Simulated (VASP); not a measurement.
# Zn2B in VASP: a series of runs, part 2 of 2

VASP 6.6.1. Earlier steps stand in the parts before.

## (3) Relaxation of cell and atoms, PBE

The input, INCAR:

```
PREC     = Accurate       # precision mode
ENCUT    = 600            # plane-wave cutoff, eV
EDIFF    = 1E-6           # SCF threshold, eV
ISMEAR   = 0              # smearing method
SIGMA    = 0.1            # smearing width, eV
LREAL    = False          # projectors in reciprocal space
LASPH    = True           # aspherical terms in the spheres
NELM     = 100            # most SCF steps
ALGO     = Normal         # electronic algorithm
ISIF     = 3              # what is computed and relaxed
LWAVE    = False          # write WAVECAR
LCHARG   = False          # write CHGCAR
GGA      = PE             # functional
IBRION   = 2              # ionic algorithm
NSW      = 100            # ionic steps
EDIFFG   = -0.01          # ionic threshold
```

The input, KPOINTS:

```
regular mesh
0
Gamma
  16 16 16
```

The input, POSCAR:

```
Zn2B
1.0
    0.0000000000      2.6453654692      2.6453654692
    2.6453654692      0.0000000000      2.6453654692
    2.6453654692      2.6453654692      0.0000000000
Zn B
2 1
Direct
    0.2500000000      0.2500000000      0.2500000000
    0.7500000000      0.7500000000      0.7500000000
    0.0000000000      0.0000000000      0.0000000000
```

Potentials or basis: VASP PAW PBE potentials, release 64 (Zn, B).

Command:

```sh
> cat potpaw_PBE.64/Zn/POTCAR potpaw_PBE.64/B/POTCAR > POTCAR
> mpirun -np 1 vasp_std > vasp.out
```

OUTCAR:

```text
PREC = Accurate
   ENCUT = 600
   EDIFF = 1E-6
   ISMEAR = 0
   LREAL = False
   LASPH = True
   NELM = 100
   ISIF = 3
   GGA = PE
   IBRION = 2
   NSW = 100
   EDIFFG = -0.01

 ion  position               nearest neighbor table
   1  0.250  0.250  0.250-   3 2.29   3 2.29   3 2.29   3 2.29   2 2.65   2 2.65   2 2.65   2 2.65
                             2 2.65   2 2.65
   2  0.750  0.750  0.750-   3 2.29   3 2.29   3 2.29   3 2.29   1 2.65   1 2.65   1 2.65   1 2.65
                             1 2.65   1 2.65
   3  0.000  0.000  0.000-   2 2.29   1 2.29   2 2.29   1 2.29   2 2.29   2 2.29   1 2.29   1 2.29

  LATTYP: Found a face centered cubic cell.
 ALAT       =     5.2907309384

  Lattice vectors:

 A1 = (   0.0000000000,   2.6453654692,   2.6453654692)
 A2 = (   2.6453654692,   0.0000000000,   2.6453654692)
 A3 = (   2.6453654692,   2.6453654692,   0.0000000000)

Analysis of symmetry for initial positions (statically):
=====================================================================
 Subroutine PRICEL returns:
 Original cell was already a primitive cell.
[... 175 lines left out ...]

------------------------ aborting loop because EDIFF is reached ----------------------------------------

  FORCE on cell =-STRESS in cart. coord.  units (eV):
  Direction    XX          YY          ZZ          XY          YZ          ZX
  --------------------------------------------------------------------------------------
  -------------------------------------------------------------------------------------
  Total        0.1268285      0.1268285      0.1268285     -0.0000000     -0.0000000     -0.0000000
  in kB        5.4883332      5.4883332      5.4883332     -0.0000000     -0.0000000     -0.0000000
  external PRESSURE =       5.4883332 kB  Pullay stress =       0.0000000 kB
[... 61 lines left out ...]
--------------------------------------- Ionic step        3  -------------------------------------------

 number of electron      26.9999975 magnetization

 Free energy of the ion-electron system (eV)
  ---------------------------------------------------
  ext. energy  EPLUGINS =         0.00000000
  ---------------------------------------------------
  free energy    TOTEN  =        -7.88162159 eV

  energy without entropy =       -7.87782230  energy(sigma->0) =       -7.87972194

 E-fermi :   3.3561     XC(G=0): -11.6289

 val. band max:        3.3409689467   @ k =  -0.3750   0.1875   0.0000
 cond. band min:       3.3731660448   @ k =   0.5000   0.1250   0.0000
 fundamental gap:      0.0321970981
 Fermi energy:         3.3561357291

 k-point     1 :       0.0000    0.0000    0.0000
  band No.  band energies     occupation
      1      -8.1084      2.00000
      2      -4.5858      2.00000
      3      -4.5858      2.00000
      4      -4.5858      2.00000
      5      -4.4983      2.00000
      6      -4.4983      2.00000
[... 457 lines left out ...]
      4      -4.5352      2.00000
      5      -4.4740      2.00000
      6      -4.4493      2.00000
[... 9 lines left out ...]
     16       7.9104      0.00000
     17       8.0117      0.00000

 [... further k-points ...]
[... 5 lines left out ...]
  --------------------------------------------------------------------------------------
  -------------------------------------------------------------------------------------
  Total       -0.0053574     -0.0053574     -0.0053574     -0.0000000     -0.0000000      0.0000000
  in kB       -0.2309165     -0.2309165     -0.2309165     -0.0000000     -0.0000000      0.0000000
  external PRESSURE =      -0.2309165 kB  Pullay stress =       0.0000000 kB
[... 18 lines left out ...]
  FREE ENERGIE OF THE ION-ELECTRON SYSTEM (eV)
  ---------------------------------------------------
  free  energy   TOTEN  =        -7.8816215855 eV

  energy  without entropy=       -7.8778222951  energy(sigma->0) =       -7.87972194

 reached required accuracy - stopping structural energy minimisation
```

CONTCAR:

```text
Zn2B
   1.00000000000000
    -0.0000000000000000    2.6488658395274514    2.6488658395274514
     2.6488658395274514   -0.0000000000000000    2.6488658395274514
     2.6488658395274514    2.6488658395274514   -0.0000000000000000
  Zn              B
     2     1
Direct
     0.2500000000000000    0.2500000000000000    0.2500000000000000
     0.7500000000000000    0.7500000000000000    0.7500000000000000
     0.0000000000000000    0.0000000000000000    0.0000000000000000

  0.00000000E+00  0.00000000E+00  0.00000000E+00
  0.00000000E+00  0.00000000E+00  0.00000000E+00
  0.00000000E+00  0.00000000E+00  0.00000000E+00
```

It took 3 min on 1 thread of Intel Xeon Platinum 8488C (Sapphire Rapids), shared host; peak memory 0.25 GiB.

What came out:

| Property | Result |
| --- | --- |
| Free energy | -7.8816 eV |
| Relaxed volume | 12.39 Å³/atom |
| Relaxed cell | a = 3.746 Å, b = 3.746 Å, c = 3.746 Å, α = 60.00°, β = 60.00°, γ = 60.00° |
| Space group after relaxing (to 0.05 Å) | Fm-3m (No. 225) |
| Energy gained by relaxing | 0.1 meV/atom |
| Ionic steps | 3 |
| Pressure after relaxing | 0.0 GPa |

Step by step:
```
step  energy change (eV)  largest force (eV/Å)  pressure (GPa)  volume (Å³)
   1              0.0000                0.0000            0.55        37.02
   2             -0.0002                0.0000           -0.19        37.25
   3             -0.0002                0.0000           -0.02        37.17
```

Final structure:
```yaml
crystal:
  lattice:
    - [0.00000, 2.64887, 2.64887]
    - [2.64887, 0.00000, 2.64887]
    - [2.64887, 2.64887, 0.00000]
  atoms:
    - { symbol: Zn, position: [0.25000, 0.25000, 0.25000] }
    - { symbol: Zn, position: [0.75000, 0.75000, 0.75000] }
    - { symbol: B, position: [0.00000, 0.00000, 0.00000] }
```

Levels at points of the mesh, in eV from the Fermi level:
```csv
k point,band 10,band 11,band 12,band 13,band 14,band 15,band 16,band 17
"(0.00, 0.00, 0.00)",-6.41,-6.41,2.10,2.10,2.10,4.39,4.41,4.41
"(0.50, 0.00, 0.00)",-7.09,-6.39,-6.28,0.62,0.62,3.36,5.36,5.36
"(0.50, 0.50, 0.00)",-6.43,-6.09,-4.59,-2.24,-2.24,1.63,2.74,10.22
```

## (4) Single point, PBE

The input, INCAR:

```
SYSTEM = Zn2B
PREC     = Accurate       ! precision mode
ENCUT    = 520            ! plane-wave cutoff, eV
EDIFF    = 1E-7           ! SCF threshold, eV
ISMEAR   = 0              ! smearing method
SIGMA    = 0.2            ! smearing width, eV
LREAL    = .False.        ! projectors in reciprocal space
LASPH    = .True.         ! aspherical terms in the spheres
NELM     = 100            ! most SCF steps
ALGO     = Normal         ! electronic algorithm
ISIF     = 2              ! what is computed and relaxed
LWAVE    = .False.        ! write WAVECAR
LCHARG   = .False.        ! write CHGCAR
GGA      = PE             ! functional
NBANDS   = 36             ! bands
```

The input, KPOINTS:

```
Automatic mesh
0
Gamma
  6 6 6
  0 0 0
```

The input, POSCAR:

```
Zn2B
1.0
   -0.0012423948      2.6468511044      2.6476662668
    2.6475269662      2.6472864496     -0.0017008628
   -2.6420720535      5.2907405062     -2.6436348433
Zn B
4 2
Direct
    0.3750047694      0.3750513403      0.8756552420
    0.8749958836      0.8750362321      0.3756491380
    0.1250345666      0.1249278524      0.6243551299
    0.6249643978      0.6249815733      0.1243382740
   -0.0000271056      0.0000308414      1.0000015988
    0.5000274882      0.4999721605      0.5000006173
```

Potentials or basis: VASP PAW PBE potentials, release 64 (Zn, B).

Command:

```sh
> cat potpaw_PBE.64/Zn/POTCAR potpaw_PBE.64/B/POTCAR > POTCAR
> mpirun -np 1 vasp_std > vasp.out
```

OUTCAR:

```text
SYSTEM = Zn2B
   PREC = Accurate
   ENCUT = 520
   EDIFF = 1E-7
   ISMEAR = 0
   LREAL = .False.
   LASPH = .True.
   NELM = 100
   ISIF = 2
   GGA = PE

 ion  position               nearest neighbor table
   1  0.375  0.375  0.876-   5 2.29   5 2.29   5 2.29   6 2.29   4 2.64   4 2.64   4 2.64   3 2.65
                             3 2.65   3 2.65
   2  0.875  0.875  0.376-   6 2.29   6 2.29   6 2.29   5 2.29   3 2.64   3 2.64   3 2.64   4 2.65
                             4 2.65   4 2.65
   3  0.125  0.125  0.624-   6 2.29   6 2.29   6 2.29   5 2.29   2 2.64   2 2.64   2 2.64   1 2.65
                             1 2.65   1 2.65
   4  0.625  0.625  0.124-   5 2.29   5 2.29   5 2.29   6 2.29   1 2.64   1 2.64   1 2.64   2 2.65
                             2 2.65   2 2.65
[... 1151 lines left out ...]
  Total        0.1765104      0.1905206      0.1614109      0.0059161      0.0165621      0.0181163
  in kB        3.8138199      4.1165340      3.4875681      0.1278274      0.3578533      0.3914340
  external PRESSURE =       3.8059740 kB  Pullay stress =       0.0000000 kB

 VOLUME and BASIS-vectors are now :
 -----------------------------------------------------------------------------
  energy-cutoff  :      520.00
  volume of cell :       74.15
      direct lattice vectors                 reciprocal lattice vectors
    -0.001242395  2.646851104  2.647666267    -0.094259017  0.094449552  0.283226403
     2.647526966  2.647286450 -0.001700863     0.283276614  0.094382408 -0.094220424
    -2.642072054  5.290740506 -2.643634843    -0.094585013  0.094532860 -0.094548138

 POSITION                                       TOTAL-FORCE (eV/Angst)
 -----------------------------------------------------------------------------------
     -1.32105      6.61831     -1.32266        -0.002192     -0.011274     -0.002187
      1.32310      6.61992      1.32213        -0.002493     -0.010705     -0.001886
     -1.31900      3.96497     -1.31973         0.002742      0.010623      0.001865
      1.32537      3.96653      1.32493         0.001958      0.011515      0.002171
     -0.00116      2.64687      2.64759        -0.000302     -0.000116      0.000270
      0.00203      5.29244      0.00124         0.000287     -0.000043     -0.000232
 -----------------------------------------------------------------------------------
    total drift:                               -0.000005      0.000005     -0.000006

  FREE ENERGIE OF THE ION-ELECTRON SYSTEM (eV)
  ---------------------------------------------------
  free  energy   TOTEN  =       -15.7816663664 eV

  energy  without entropy=      -15.7456894693  energy(sigma->0) =      -15.76367792
```

stdout:

```text
POSCAR found type information on POSCAR ZnB
 POSCAR found :  2 types and       6 ions
 scaLAPACK will be used
 LDA part: xc-table for (Slater+PW92), standard interpolation
 POSCAR, INCAR and KPOINTS ok, starting setup
 FFT: planning ... GRIDC
 FFT: planning ... GRID_SOFT
 FFT: planning ... GRID
 WAVECAR not read
 entering main loop
```

Wall time 3.4 min (1 thread of Intel Xeon Platinum 8488C (Sapphire Rapids), shared host); peak memory 0.34 GiB.

Results:

* Free energy: -15.7817 eV
* Pressure: 0.4 GPa
* Largest force: 0.012 eV/Å
* Band gap on the k mesh: zero (band 27 reaches 5.49 eV, above the bottom of band 28 at 2.04 eV)

Forces in eV/Å, atoms in the order of the input:
```
Zn  -0.002 -0.011 -0.002
Zn  -0.002 -0.011 -0.002
Zn   0.003  0.011  0.002
Zn   0.002  0.012  0.002
B    0.000  0.000  0.000
B    0.000  0.000  0.000
```

## (5) Overview

| task | cell | k mesh | cutoff (eV) | smearing | gap on the mesh (eV) | pressure (GPa) |
| --- | --- | --- | --- | --- | --- | --- |
| single point | a = 3.742 Å, angles 60.0°, 3 atoms | 16 × 16 × 16 | 520 | gaussian 0.1 eV | none | 0.5 |
| relaxation of cell and atoms | relaxed from a = 3.741 Å, angles 60.0°, 3 atoms | 16 × 16 × 16 | 600 | gaussian 0.1 eV | none | 0.0 |
| single point | a = 3.744, b = 3.744, c = 6.478 Å, angles 73.2, 73.2, 60.0°, 6 atoms | 6 × 6 × 6 | 520 | gaussian 0.2 eV | none | 0.4 |

Alike in all rows: level PBE; potentials or basis VASP PAW PBE potentials, release 64 (Zn, B); no spin polarisation.

Total energies depend on the potentials used, so only differences within one code and one set of settings carry meaning.
